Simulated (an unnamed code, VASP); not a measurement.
**Two plane-wave programs on TiP2O2**

```
Ti P O
1.0
     3.16288    0.00000    0.00000
    -1.58144    2.73913    0.00000
     0.00000    0.00000    7.84427
Ti P O
1 2 2
Direct
  0.00000 0.00000 0.50000
  0.33333 0.66667 0.92298
  0.66667 0.33333 0.07702
  0.00000 0.00000 0.26690
  0.00000 0.00000 0.73310
```

Alike in both runs: functional PBE; dispersion D3(BJ); k mesh 12 × 12 × 6; occupations gaussian, width 0.1 eV; no spin polarisation.

The unnamed code relaxed the structure, and its values are those at the end. VASP's run is a single point on that final structure, the one shown.

|  | VASP | unnamed code |
| --- | --- | --- |
| version | VASP 6.6.1 | unnamed code |
| potentials or method | VASP PAW PBE potentials, release 64 (Ti_sv, P, O) | scalar-relativistic, plane waves, PAW |
| plane-wave cutoff (eV) | 520 | 420 |
| valence electrons in the cell | 34 | 34 |

The unnamed code gave:

- gap on the k mesh at the Fermi level (eV): none
- pressure (GPa): 0.0
- rms of the force components (eV/Å): 0.000

Q: Estimate VASP's values.

A: gap on the k mesh at the Fermi level (eV): none; pressure (GPa): 0.0; rms of the force components (eV/Å): 0.043.

A gap of «none» marks a metal or a gap that the smearing closes.

Cost of the runs:

|  | unnamed code | VASP |
| --- | --- | --- |
| wall time | 119 s | not given |
| run on | 1 thread | 1 core |
| processor | Intel Xeon at 2.5 GHz (Skylake/Cascade Lake) | Intel Xeon Platinum 8259CL (Skylake/Cascade Lake) |
| launch command | `dft run input.yaml --threads 1 --pin off --max-ram 2560MiB --backend cpu --events-out ev --progress --plain --runs-dir out` | `mpirun -np 1 vasp_std > vasp.out` |

Each run was timed once on a host shared with other jobs, which can slow it. The unnamed code's time covers its whole relaxation, of 6 steps. The unnamed code was a development build. These times show the scale of the cost.
